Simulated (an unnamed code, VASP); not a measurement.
Two plane-wave programs on C

Contents of INCAR:

```
SYSTEM = C
ALGO     = Normal         ! electronic algorithm
EDIFF    = 1E-7           ! SCF threshold, eV
EDIFFG   = -0.002         ! ionic threshold
ENCUT    = 520            ! plane-wave cutoff, eV
GGA      = PS             ! functional
GGA_COMPAT= .FALSE.      
IBRION   = 2              ! ionic algorithm
ISIF     = 2              ! what is computed and relaxed
ISMEAR   = 0              ! smearing method
LASPH    = .TRUE.         ! aspherical terms in the spheres
LCHARG   = .FALSE.        ! write CHGCAR
LREAL    = .FALSE.        ! projectors in reciprocal space
LWAVE    = .FALSE.        ! write WAVECAR
NELM     = 120            ! most SCF steps
NELMIN   = 4            
NSW      = 60             ! ionic steps
PREC     = Accurate       ! precision mode
SIGMA    = 0.02           ! smearing width, eV
```

File KPOINTS:

```
k-points
0
G
  9 9 9
  0 0 0
```

Contents of POSCAR:

```
C
1.0
   -0.0071073303      1.7430727498      1.7430727498
    1.7430727498     -0.0071073303      1.7430727498
    1.7430727498      1.7430727498     -0.0071073303
C
2
Direct
    0.0002280517      0.0002280517      0.0002280517
    0.2497719483      0.2497719483      0.2497719483
```

Input for the unnamed code:

```yaml
crystal:
  lattice:
    - [-0.0071073303, 1.7430727498, 1.7430727498]
    - [1.7430727498, -0.0071073303, 1.7430727498]
    - [1.7430727498, 1.7430727498, -0.0071073303]
  atoms:
    - { symbol: C, position: [0.0002280517, 0.0002280517, 0.0002280517] }
    - { symbol: C, position: [0.2497719483, 0.2497719483, 0.2497719483] }
basis:
  ecutwfc: 600.0
kpoints:
  mp_grid: { grid: [9, 9, 9] }
hamiltonian:
  xc: pbesol
  pseudopotentials: { kind: paw, paw: { folder: soft_1 } }
scf:
  occupations: { method: gaussian, width: 0.02 }
output:
  forces: true
  stress: true
  eigenvalues: true
  write_density: true
  write_potential: true
  elf: true
  volumetric_format: npy
relax:
  adjacent_minimum: "off"
  f_tol: 0.002
  max_steps: 40
```

Change from the starting cell: strained cell.

Alike in both runs: task relaxation of the atoms; functional PBEsol; k mesh 9 × 9 × 9; occupations gaussian, width 0.02 eV; no spin polarisation.

```csv
,VASP,unnamed code
version,VASP 6.6.1,unnamed code
potentials or method,"VASP PAW PBE potentials, release 64 (C)","scalar-relativistic, plane waves, PAW"
plane-wave cutoff (eV),520,600
valence electrons in the cell,8,8
```

```csv
,VASP,unnamed code,unnamed code less VASP
"gap on the k mesh at the Fermi level, each at its own relaxed structure (eV)",4.16,4.16,+0.009
```

VASP's potentials were made for PBE, not for PBEsol, and the unnamed code warns of the same on its side. The unnamed code's warnings: stress scf threshold loose.

Time and hardware:

- unnamed code: 0.72 s of wall time on 4 threads of an Intel Xeon 6975P-C (Granite Rapids), started by `dft run input.yaml --threads 4 --pin off --max-ram 10240MiB --backend cpu --events-out ev --progress --plain --runs-dir out`.

Each run was timed once on a host shared with other jobs, which can slow it. The unnamed code's time covers its whole relaxation, of 4 steps. The unnamed code was a development build. These times show the scale of the cost.
